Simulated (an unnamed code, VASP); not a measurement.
## Al3Si in VASP and in the unnamed code

The input INCAR:

```
PREC = Accurate
ENCUT = 520
EDIFF = 1E-7
ISMEAR = 0
SIGMA = 0.1
LREAL = F
LASPH = T
NELM = 100
ALGO = Fast
ISIF = 2
LWAVE = F
LCHARG = F
GGA = PE
NBANDS = 14
```

KPOINTS

```
Automatic mesh
0
Gamma
  6 6 2
```

POSCAR

```
Al3Si
1.0
    2.2116429600     -1.5732600900      0.0000000000
    2.2116429600      1.5732600900      0.0000000000
   -0.0516280600      0.0000000000      8.7966180900
Al Si
3 1
Direct
    0.5138902200      0.5138902200      0.7018737400
    0.0000000000      0.0000000000      0.5000000000
    0.4861097800      0.4861097800      0.2981262600
    0.0000000000      0.0000000000      0.0000000000
```

Input for the unnamed code:

```yaml
crystal:
  lattice:
    - [2.21164296, -1.57326009, 0.0]
    - [2.21164296, 1.57326009, 0.0]
    - [-0.05162806, 0.0, 8.79661809]
  atoms:
    - { symbol: Al, position: [0.51389022, 0.51389022, 0.70187374] }
    - { symbol: Al, position: [0.0, 0.0, 0.5] }
    - { symbol: Al, position: [0.48610978, 0.48610978, 0.29812626] }
    - { symbol: Si, position: [0.0, 0.0, 0.0] }
basis:
  ecutwfc: 420
kpoints:
  mp_grid: { grid: [6, 6, 2] }
hamiltonian:
  xc: pbe
scf:
  occupations: { method: gaussian, width: 0.1 }
  lower_state_search: "off"
output:
  forces: true
  stress: true
  eigenvalues: true
```

Alike in both runs: task single point; functional PBE; k mesh 6 × 6 × 2; occupations gaussian, width 0.1 eV; no spin polarisation.

|  | VASP | unnamed code |
| --- | --- | --- |
| version | VASP 6.6.1 | unnamed code |
| potentials or method | VASP PAW PBE potentials, release 64 (Al, Si), cutoff 520 eV | scalar-relativistic, plane waves, PAW |
| valence electrons in the cell | 13 | 13 |

```tsv
	VASP	unnamed code	unnamed code less VASP
gap on the k mesh at the Fermi level (eV)	none	none	-
pressure (GPa)	15.2	15.2	0.00
traceless stress, the component that is largest in VASP (GPa)	-13.17	-13.16	+0.012
rms of the force components (eV/Å)	1.535	1.534	-0.0003
```

Atom by atom the forces differ by 0.000 eV/Å (rms over components). A gap of «none» marks a metal or a gap that the smearing closes.

The k mesh is coarse, so the values compare programs but aren't converged.

How long it took:

- unnamed code: 2.8 s of wall time on 1 thread of an Intel Xeon at 2.5 GHz (Skylake/Cascade Lake), started by `dft run input.yaml --threads 1 --pin off --max-ram 2560MiB --backend cpu --events-out ev --progress --plain --runs-dir out`.

Each run was timed once on a shared host, so it is rough. A run may also have computed things that aren't shown. The unnamed code was a development build.
